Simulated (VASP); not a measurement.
## SiC: vibrations by perturbation theory with PBEsol

The system is SiC.

```
Si C
1.0
     3.07577    0.00000    0.00000
    -1.53789    2.66370    0.00000
     0.00000    0.00000    5.04753
Si C
2 2
Direct
  0.33333 0.66667 0.00459
  0.66667 0.33333 0.50459
  0.33333 0.66667 0.38041
  0.66667 0.33333 0.88041
```

```json
{
  "Program": "VASP 6.6.1",
  "Task": "vibrations by perturbation theory",
  "Functional": "PBEsol",
  "Potentials or basis": "VASP PAW PBE potentials, release 64 (Si, C)",
  "Cutoff": "520 eV",
  "k mesh": "8 × 8 × 4",
  "Occupations": "gaussian, width 0.01 eV",
  "Spin": "no spin polarisation",
  "Dipole correction": "no",
  "Further INCAR settings": "ALGO = Normal; EDIFF = 1e-08; NBANDS = 16; IBRION = 8; NSW = 1"
}
```

```
Highest phonon frequency at Γ, LO-TO splitting left out : 828 cm⁻¹
```

Phonon frequencies in cm⁻¹ (negative: imaginary):
| q point | frequencies |
| --- | --- |
| (0.000, 0.000, 0.000) | 0 0 0 253 253 591 759 759 762 792 792 828 |

Run time: 2.9 min on 1 thread of Intel(R) Xeon(R) Platinum 8375C CPU @ 2.90GHz (Ice Lake), with other jobs on the host, peak memory 0.33 GiB.
